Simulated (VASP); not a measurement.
## CuO: single point with PBEsol

Crystal: CuO.

```
Cu O
1.0
     2.07188   -2.10367    0.19175
    -1.54716   -1.84802   -5.40385
     1.74065    5.85773    0.09682
Cu O
4 4
Direct
  0.24998 0.99998 0.24999
  0.75002 0.00002 0.75001
  0.25001 0.50000 0.75001
  0.74998 0.50000 0.24999
  0.63592 0.76347 0.13176
  0.43002 0.66985 0.58453
  0.07002 0.33018 0.91549
  0.86405 0.23650 0.36823
```

```json
{"Program": "VASP 6.6.1", "Task": "single point", "Functional": "PBEsol", "Potentials or basis": "VASP PAW PBE potentials, release 64 (Cu, O)", "Cutoff": "520 eV", "k mesh": "9 × 5 × 5", "Occupations": "fermi-dirac, width 0.05 eV", "Spin": "no spin polarisation", "Dipole correction": "no", "Further INCAR settings": "ALGO = Normal; EDIFF = 1e-06; NBANDS = 44"}
```

The pressure is 0.8 GPa. The largest force is 0.056 eV/Å. The band gap on the k mesh is zero (bands 34 and 35 overlap by 0.78 eV).

Forces on the atoms (eV/Å):
```
Cu   0.000  0.000 -0.001
Cu   0.000  0.000  0.001
Cu  -0.002 -0.003  0.000
Cu   0.003  0.002  0.001
O   -0.006  0.009 -0.024
O    0.025 -0.028  0.041
O   -0.027  0.029 -0.040
O    0.006 -0.009  0.021
```

Stress tensor (GPa, compression positive):
```
 0.60  0.08 -0.44
 0.08  0.58  0.37
-0.44  0.37  1.28
```

Levels at points of the mesh, in eV from the Fermi level:
```csv
k point,band 31,band 32,band 33,band 34,band 35,band 36,band 37,band 38
"(0.00, 0.00, 0.00)",-1.52,-1.51,-0.33,0.58,0.68,0.71,2.15,4.05
```

It took 13 min on 1 thread of Intel(R) Xeon(R) Platinum 8375C CPU @ 2.90GHz (Ice Lake) (shared host), peak memory 0.42 GiB.

Caveat: the PAW data sets were made with another functional, which shifts forces and pressure a little; semilocal functionals often make such compounds metallic where correlation or magnetic order opens a gap, which also shifts bond lengths. With open d or f shells a metallic result of PBEsol can be an artefact of self-interaction; +U or a hybrid may open a gap.
